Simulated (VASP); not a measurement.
Set up this calculation in VASP 6.6.1, as the native input.

| Quantity | Value |
| --- | --- |
| Task | single point |
| Functional | PBE |
| Potentials or basis | VASP PAW PBE potentials, release 64 (Mo_sv, C, O) |
| Cutoff | 520 eV |
| k mesh | 6 × 6 × 1 |
| Occupations | gaussian, width 0.1 eV |
| Spin | no spin polarisation |
| Dipole correction | yes |
| Further INCAR settings | ALGO = Normal; EDIFF = 1e-07; NBANDS = 57 |

The structure of Mo6CO lies in POSCAR:

```
Mo6CO
1.0
    4.4695355114      0.0000000000      0.0000000000
   -2.2347677557      3.8707312960      0.0000000000
    0.0000000000      0.0000000000     22.2594351375
Mo C O
6 1 1
Direct
    0.6666666667      0.3333333333      0.1796990793
    0.3333333333      0.6666666667      0.2206857490
    0.0000000000      0.0000000000      0.2616724188
    0.6666666667      0.3333333333      0.2990140341
    0.3333333333      0.6666666667      0.3355214634
    0.0000000000      0.0000000000      0.3710532224
    0.1666666667      0.3333333333      0.4438313496
    0.3165091527      0.6330183053      0.4438313496
```

The input as run:

INCAR

```
PREC = Accurate ; ENCUT = 520
EDIFF = 1E-7 ; ISMEAR = 0
SIGMA = 0.1 ; LREAL = False
LASPH = True ; NELM = 100
ALGO = Normal ; ISIF = 2
LWAVE = False ; LCHARG = False
LDIPOL = True ; IDIPOL = 3
DIPOL = 0.5 0.5 0.319 ; GGA = PE
NBANDS = 57
```

KPOINTS

```
regular mesh
0
Gamma
  6 6 1
```

Potentials or basis: VASP PAW PBE potentials, release 64 (Mo_sv, C, O).

The run is started by

```bash
$ cat potpaw_PBE.64/Mo_sv/POTCAR potpaw_PBE.64/C/POTCAR potpaw_PBE.64/O/POTCAR > POTCAR
$ mpirun -np 1 vasp_std > vasp.out
```

Results of the run:

```
Largest force          : 4.865 eV/Å
Band gap on the k mesh : zero (bands 47 and 48 overlap by 0.01 eV)
```

Wall time 6.3 min on 1 thread of Intel(R) Xeon(R) 6975P-C (Granite Rapids) (shared host), peak memory 0.64 GiB.
